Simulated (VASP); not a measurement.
# Ni (Im-3m) in VASP: single point with HSE06

Aim: the single point of Ni with HSE06.

All numbers are computed with VASP 6.6.1; they aren't measurements. Logs are shortened: lines on timing, memory, paths and dates and some standing lists are left out, and cuts for length are marked.

## (1) The cell of the first run

It takes space group Im-3m (No. 229, cubic). The conventional cell has a = 2.796 Å, b = 2.796 Å, c = 2.796 Å, α = 90.00°, β = 90.00°, γ = 90.00°. Ni (site symmetry m-3m) has 14 Ni at 2.42 to 2.80 Å within 3.2 Å.

This isn't the form of Ni at room conditions, which is fcc.

## (2) Single point, HSE06

The input, POSCAR:

```
Ni
1.0
   -1.3978406665      1.3978406665      1.3978406665
    1.3978406665     -1.3978406665      1.3978406665
    1.3978406665      1.3978406665     -1.3978406665
Ni
1
Direct
    0.0000000000      0.0000000000      0.0000000000
```

The input, INCAR.step1:

```
SYSTEM = Ni
  PREC = Accurate
  ENCUT = 520
  EDIFF = 1E-5
  ISMEAR = -1
  SIGMA = 0.1
  LREAL = .False.
  LASPH = .True.
  NELM = 80
  ALGO = Normal
  ISIF = 2
  LWAVE = .True.
  GGA = PE
  NBANDS = 11
```

The input, INCAR.step2:

```
SYSTEM = Ni
  PREC = Accurate
  ENCUT = 520
  EDIFF = 1E-6
  ISMEAR = -1
  SIGMA = 0.1
  LREAL = .False.
  LASPH = .True.
  NELM = 80
  ALGO = Normal
  ISIF = 2
  LWAVE = .False.
  LCHARG = .True.
  GGA = PE
  LHFCALC = .True.
  HFSCREEN = 0.2079
  PRECFOCK = Normal
  LELF = .True.
  LVHAR = .True.
  ISTART = 1
  NBANDS = 11
```

The input, KPOINTS:

```
regular mesh
0
Gamma
  8 8 8
  0 0 0
```

Potentials or basis: VASP PAW PBE potentials, release 64 (Ni).

The run is started by

```sh
> cat potpaw_PBE.64/Ni/POTCAR > POTCAR
> cp INCAR.step1 INCAR
> mpirun -np 1 vasp_std > vasp.out
> cp INCAR.step2 INCAR
> mpirun -np 1 vasp_std > vasp.out
```

OUTCAR:

```text
SYSTEM = Ni
   PREC = Accurate
   ENCUT = 520
   EDIFF = 1E-6
   ISMEAR = -1
   LREAL = .False.
   LASPH = .True.
   NELM = 80
   ISIF = 2
   GGA = PE
   LHFCALC = .True.
   HFSCREEN = 0.2079
   PRECFOCK = Normal
   ISTART = 1

 ion  position               nearest neighbor table
   1  0.000  0.000  0.000-

  LATTYP: Found a body centered cubic cell.
 ALAT       =     2.7956813330

  Lattice vectors:

 A1 = (  -1.3978406665,   1.3978406665,   1.3978406665)
 A2 = (   1.3978406665,  -1.3978406665,   1.3978406665)
 A3 = (   1.3978406665,   1.3978406665,  -1.3978406665)

Analysis of symmetry for initial positions (statically):
=====================================================================
 Subroutine PRICEL returns:
 Original cell was already a primitive cell.

 Routine SETGRP: Setting up the symmetry group for a
 body centered cubic supercell.

 Subroutine GETGRP returns: Found 48 space group operations
 (whereof 48 operations were pure point group operations)
 out of a pool of 48 trial point group operations.

The static configuration has the point symmetry O_h .

Analysis of symmetry for dynamics (positions and initial velocities):
=====================================================================
 Subroutine PRICEL returns:
 Original cell was already a primitive cell.

 Routine SETGRP: Setting up the symmetry group for a
 body centered cubic supercell.

 Subroutine GETGRP returns: Found 48 space group operations
 (whereof 48 operations were pure point group operations)
 out of a pool of 48 trial point group operations.

The dynamic configuration has the point symmetry O_h .

 Subroutine INISYM returns: Found 48 space group operations
 (whereof 48 operations are pure point group operations),
 and found     1 'primitive' translations

----------------------------------------------------------------------------------------

                                     Primitive cell

  volume of cell :      10.9253

  direct lattice vectors                    reciprocal lattice vectors
    -1.397840667  1.397840667  1.397840667     0.000000000  0.357694558  0.357694558
     1.397840667 -1.397840667  1.397840667     0.357694558  0.000000000  0.357694558
     1.397840667  1.397840667 -1.397840667     0.357694558  0.357694558  0.000000000

  length of vectors
     2.421131055  2.421131055  2.421131055     0.505856496  0.505856496  0.505856496

  position of ions in fractional coordinates (direct lattice)
     0.000000000  0.000000000  0.000000000

  ion indices of the primitive-cell ions
   primitive index   ion index
                 1           1

----------------------------------------------------------------------------------------

 KPOINTS: regular mesh

Automatic generation of k-mesh.
 Grid dimensions read from file:
 generate k-points for:    8    8    8

 Generating k-lattice:

  Cartesian coordinates                     Fractional coordinates (reciprocal lattice)
     0.000000000  0.044711820  0.044711820     0.125000000  0.000000000  0.000000000
     0.044711820  0.000000000  0.044711820     0.000000000  0.125000000  0.000000000
     0.044711820  0.044711820  0.000000000     0.000000000  0.000000000  0.125000000

  Length of vectors
     0.063232062  0.063232062  0.063232062

  Shift w.r.t. Gamma in fractional coordinates (k-lattice)
     0.000000000  0.000000000  0.000000000

 Subroutine IBZKPT returns following result:
 ===========================================

 Found     29 irreducible k-points:

 Following reciprocal coordinates:
            Coordinates               Weight
  0.000000  0.000000  0.000000      1.000000
  0.125000  0.000000  0.000000     12.000000
  0.250000  0.000000  0.000000     12.000000
  0.375000  0.000000  0.000000     12.000000
  0.500000  0.000000  0.000000      6.000000
  0.125000  0.125000  0.000000     24.000000
[... 16 lines left out ...]
 -0.250000  0.250000  0.250000      6.000000
 -0.375000  0.375000  0.250000     24.000000
 [... further k-points ...]
   k-points           NKPTS =     29   k-points in BZ     NKDIM =    512   number of bands    NBANDS=     11
   number of dos      NEDOS =    301   number of ions     NIONS =      1
   total plane-waves  NPLWV =   5832
   dimension x,y,z NGX =    18 NGY =   18 NGZ =   18
   dimension x,y,z NGXF=    36 NGYF=   36 NGZF=   36
   ions per type =               1
   NGX,Y,Z   is equivalent  to a cutoff of  12.36, 12.36, 12.36 a.u.
   NGXF,Y,Z  is equivalent  to a cutoff of  24.72, 24.72, 24.72 a.u.
 SYSTEM =  Ni
   PREC   = accura    normal or accurate (medium, high low for compatibility)
   ISTART =      1    job   : 0-new  1-cont  2-samecut
   ICHARG =      0    charge: 1-file 2-atom 10-const
   ISPIN  =      1    spin polarized calculation?
   LNONCOLLINEAR =      F non collinear calculations
   LSORBIT =      F    spin-orbit coupling
   LASPH  =      T    aspherical Exc in radial PAW
   ENCUT  =  520.0 eV  38.22 Ry    6.18 a.u.   4.50  4.50  4.50*2*pi/ulx,y,z
   NELM   =     80;   NELMIN=  2; NELMDL=  0     # of ELM steps
   EDIFF  = 0.1E-05   stopping-criterion for ELM
   LREAL  =      F    real-space projection
   EDIFFG = 0.1E-04   stopping-criterion for IOM
   NSW    =      0    number of steps for IOM
   IBRION =     -1    ionic relax: 0-MD 1-quasi-New 2-CG
   NFREE  =      0    steps in history (QN), initial steepest desc. (CG)
   ISIF   =      2    stress and relaxation
   ISYM   =      3    0-nonsym 1-usesym 2-fastsym
   POTIM  = 0.5000    time-step for ionic-motion
   TEBEG  =    0.0;   TEEND  =   0.0 temperature during run
   PSTRESS=    0.0 pullay stress
   NELECT =      10.0000    total number of electrons
   NUPDOWN=      -1.0000    fix difference up-down
   EMIN   =  10.00;   EMAX   =-10.00  energy-range for DOS
   EFERMI =   0.00;   METHOD = LEGACY
   ISMEAR =    -1;   SIGMA  =   0.10  broadening in eV -4-tet -1-fermi 0-gaus
   EFERMI_NEDOS =   21; number of points for ismear=-14 and -15
   IALGO  =     38    algorithm
   IMIX   =      1    mixing-type and parameters
     AMIX     =   0.40;   BMIX     =  1.00
     AMIX_MAG =   1.60;   BMIX_MAG =  1.00
  volume/ion in A,a.u.               =      10.93        73.73
  Fermi-wavevector in a.u.,A,eV,Ry     =   1.589512  3.003742 34.375781  2.526549
  Thomas-Fermi vector in A             =   2.688350
   LORBIT       =      0    0 simple, 1 ext, 2 COOP (PROOUT), +10 PAW based schemes
   GGA     = PE    functional components
   LHFCALC =     T    Hartree Fock is set to
   PRECFOCK=normal    Normal, Fast or Accurate (Low or Medium for compatibility)
   ENCUT4O =  -1.0   cutoff for four orbital integrals eV
   NKREDX  =     1    reduce k-point grid by
   NKREDY  =     1    reduce k-point grid by
   NKREDZ  =     1    reduce k-point grid by
   AEXX    =    0.2500 exact exchange contribution
   HFSCREEN=    0.2079 screening length (either q_TF or 0.3 A-1)
   HFSCREENC=   0.2079 screening length for correlation (either q_TF or 0.3 A-1)
   ENCUTFOCK=  -1.0 apply spherical cutoff to Coloumb kernel
   IVDW    =     0    specifies the selected vdW correction
   LEPSILON=     F    determine dielectric tensor
   LRPA    =     F    only Hartree local field effects (RPA)
 non-spin polarized calculation
  energy-cutoff  :      520.00
  volume of cell :       10.93
 maximum number of plane-waves:       321
  NGX = 14; NGY = 14; NGZ = 14

 number of electron       9.9999986 magnetization

 Free energy of the ion-electron system (eV)
  ---------------------------------------------------
  ext. energy  EPLUGINS =         0.00000000
  ---------------------------------------------------
  free energy    TOTEN  =        -5.98571390 eV

  energy without entropy =       -5.94308358  energy(sigma->0) =       -5.96439874

 E-fermi :   8.4414     XC(G=0): -10.7025

 val. band max:        8.3599417557   @ k =  -0.3750   0.5000   0.1250
 cond. band min:       8.4442837686   @ k =  -0.3750   0.5000   0.2500
 fundamental gap:      0.0843420129
 Fermi energy:         8.4413670868

 k-point     1 :       0.0000    0.0000    0.0000
  band No.  band energies     occupation
      1      -0.8783      2.00000
      2       6.0357      2.00000
      3       6.0357      2.00000
      4       6.0357      2.00000
      5       6.9676      2.00000
      6       6.9676      2.00000
      7      36.5928      0.00000
      8      36.5928      0.00000
      9      36.5928      0.00000
     10      41.6913      0.00000
     11      41.6914      0.00000

 k-point     2 :       0.1250    0.0000    0.0000
  band No.  band energies     occupation
      1      -0.1586      2.00000
      2       5.8664      2.00000
      3       6.0168      2.00000
      4       6.4178      2.00000
      5       6.8542      2.00000
      6       6.9987      2.00000
      7      32.5608      0.00000
      8      35.2564      0.00000
      9      36.0072      0.00000
     10      38.7666      0.00000
     11      39.7269      0.00000

 k-point     3 :       0.2500    0.0000    0.0000
  band No.  band energies     occupation
      1       1.7156      2.00000
      2       5.4711      2.00000
      3       5.9293      2.00000
      4       6.8972      2.00000
      5       7.0931      2.00000
      6       7.4226      1.99992
      7      26.0203      0.00000
      8      32.2637      0.00000
      9      34.6138      0.00000
     10      35.1297      0.00000
     11      38.3088      0.00000
[... 267 lines left out ...]
 k-point    23 :      -0.2500    0.2500    0.2500
  band No.  band energies     occupation
      1       3.4286      2.00000
      2       5.2038      2.00000
      3       6.5352      2.00000
      4       6.5352      2.00000
      5       7.3317      1.99997
      6       8.6915      0.15149
      7      27.2902      0.00000
      8      27.2902      0.00000
      9      28.1341      0.00000
     10      30.3761      0.00000
     11      45.4043      0.00000

 k-point    24 :      -0.3750    0.3750    0.2500
  band No.  band energies     occupation
      1       4.0502      2.00000
      2       4.5905      2.00000
      3       6.5338      2.00000
      4       6.9411      2.00000
      5       8.2586      1.72289
      6      11.2160      0.00000
      7      21.6081      0.00000
      8      24.8052      0.00000
      9      27.8827      0.00000
     10      31.5279      0.00000
     11      41.5223      0.00000

 [... further k-points ...]

------------------------ aborting loop because EDIFF is reached ----------------------------------------

  FORCE on cell =-STRESS in cart. coord.  units (eV):
  Direction    XX          YY          ZZ          XY          YZ          ZX
  --------------------------------------------------------------------------------------
  -------------------------------------------------------------------------------------
  Total       -0.4578734     -0.4578734     -0.4578734      0.0000000     -0.0000000      0.0000000
  in kB      -67.1464340    -67.1464340    -67.1464340      0.0000000     -0.0000000      0.0000000
  external PRESSURE =     -67.1464340 kB  Pullay stress =       0.0000000 kB

 VOLUME and BASIS-vectors are now :
 -----------------------------------------------------------------------------
  energy-cutoff  :      520.00
  volume of cell :       10.93
      direct lattice vectors                 reciprocal lattice vectors
    -1.397840667  1.397840667  1.397840667     0.000000000  0.357694558  0.357694558
     1.397840667 -1.397840667  1.397840667     0.357694558  0.000000000  0.357694558
     1.397840667  1.397840667 -1.397840667     0.357694558  0.357694558  0.000000000

 POSITION                                       TOTAL-FORCE (eV/Angst)
 -----------------------------------------------------------------------------------
      0.00000      0.00000      0.00000        -0.000000     -0.000000      0.000000
 -----------------------------------------------------------------------------------
    total drift:                               -0.000003      0.000037      0.000086

  FREE ENERGIE OF THE ION-ELECTRON SYSTEM (eV)
  ---------------------------------------------------
  free  energy   TOTEN  =        -5.9857139026 eV

  energy  without entropy=       -5.9430835764  energy(sigma->0) =       -5.96439874
```

Wall time 54 min (1 thread of Oxide Virtual Turin-like, shared host); peak memory 0.19 GiB.

Results:

```
Free energy            : -5.9857 eV
Pressure               : -6.7 GPa
Band gap on the k mesh : zero (bands 5 and 6 overlap by 2.07 eV)
```

Caveat: the k points lie up to 0.40 Å⁻¹ apart, too coarse for converged energies and pressures of a metal; the PAW data sets were made with another functional, which shifts forces and pressure a little; the run has no spin polarisation.

The gap in the log of VASP goes by the Fermi energy; the results here count the filled bands.